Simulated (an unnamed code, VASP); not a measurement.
**MgCdSeS2 in VASP and in the unnamed code**

The input INCAR:

```
PREC     = Accurate       # precision mode
ENCUT    = 600            # plane-wave cutoff, eV
EDIFF    = 1E-7           # SCF threshold, eV
ISMEAR   = 0              # smearing method
SIGMA    = 0.1            # smearing width, eV
LREAL    = F              # projectors in reciprocal space
LASPH    = T              # aspherical terms in the spheres
NELM     = 80             # most SCF steps
ALGO     = Normal         # electronic algorithm
ISIF     = 3              # what is computed and relaxed
LWAVE    = F              # write WAVECAR
LCHARG   = F              # write CHGCAR
GGA      = PE             # functional
IBRION   = 2              # ionic algorithm
NSW      = 90             # ionic steps
EDIFFG   = -0.04          # ionic threshold
```

The input KPOINTS:

```
Automatic mesh
0
Gamma
  4 4 4
```

POSCAR

```
MgCdSeS2
1.0
    3.3944229300     -3.9896739700      0.0000000000
    3.3944229300      3.9896739700      0.0000000000
    0.0000000000      0.0000000000      5.1491745600
Mg Cd Se S
1 1 1 2
Direct
    0.0000000000      0.0000000000      0.0000000000
    0.5000000000      0.5000000000      0.0000000000
    0.5000000000      0.5000000000      0.5000000000
    0.6938579600      0.3061420400      0.5000000000
    0.3061420400      0.6938579600      0.5000000000
```

Input for the unnamed code:

```yaml
crystal:
  lattice:
    - [3.39442293, -3.98967397, 0.0]
    - [3.39442293, 3.98967397, 0.0]
    - [0.0, 0.0, 5.14917456]
  atoms:
    - { symbol: Mg, position: [0.0, 0.0, 0.0] }
    - { symbol: Cd, position: [0.5, 0.5, 0.0] }
    - { symbol: Se, position: [0.5, 0.5, 0.5] }
    - { symbol: S, position: [0.69385796, 0.30614204, 0.5] }
    - { symbol: S, position: [0.30614204, 0.69385796, 0.5] }
basis:
  ecutwfc: 420
kpoints:
  mp_grid: { grid: [4, 4, 4] }
hamiltonian:
  xc: pbe
scf:
  occupations: { method: gaussian, width: 0.1 }
  lower_state_search: "off"
output:
  forces: true
  stress: true
  eigenvalues: true
relax:
  adjacent_minimum: "off"
  f_tol: 0.04
  max_steps: 70
  cell: { stress_tol: 0.4 }
```

Alike in both runs: task relaxation of cell and atoms; functional PBE; k mesh 4 × 4 × 4; occupations gaussian, width 0.1 eV; no spin polarisation.

```csv
,VASP,unnamed code
version,VASP 6.6.1,unnamed code
potentials or method,"VASP PAW PBE potentials, release 64 (Mg, Cd, Se, S), cutoff 600 eV","scalar-relativistic, plane waves, PAW"
valence electrons in the cell,32,58
```

```csv
,VASP,unnamed code,unnamed code less VASP
"gap on the k mesh at the Fermi level, each at its own relaxed structure (eV)",none,none,-
relaxed volume (Å³/atom),41.54,25.32,-16.215
relaxed length of the cell vector where the two differ most in proportion (Å),6.698,5.251,-1.4474
```

A gap of «none» marks a metal or a gap that the smearing closes. One of these differences is far larger than is usual between the two programs; its cause wasn't traced. VASP's potentials hold 32 valence electrons a cell and the unnamed code's 58, so a difference there can come from the potentials and not from the codes.

Noted on VASP's run: the volume moved by over 15 %.

Time and hardware:

|  | VASP | unnamed code |
| --- | --- | --- |
| wall time | not given | 22 s |
| run on | 1 core | 1 thread |
| processor | Intel Xeon 6975P-C (Granite Rapids) | AMD EPYC 9R45 (Zen 5) |
| launch command | `mpirun -np 1 vasp_std > vasp.out` | `dft run input.yaml --threads 1 --pin off --max-ram 2560MiB --backend cpu --events-out ev --progress --plain --runs-dir out` |

Each time is that of a single run on a shared host, so it is rough. The unnamed code's time covers its whole relaxation, of 10 steps. The unnamed code was a development build.
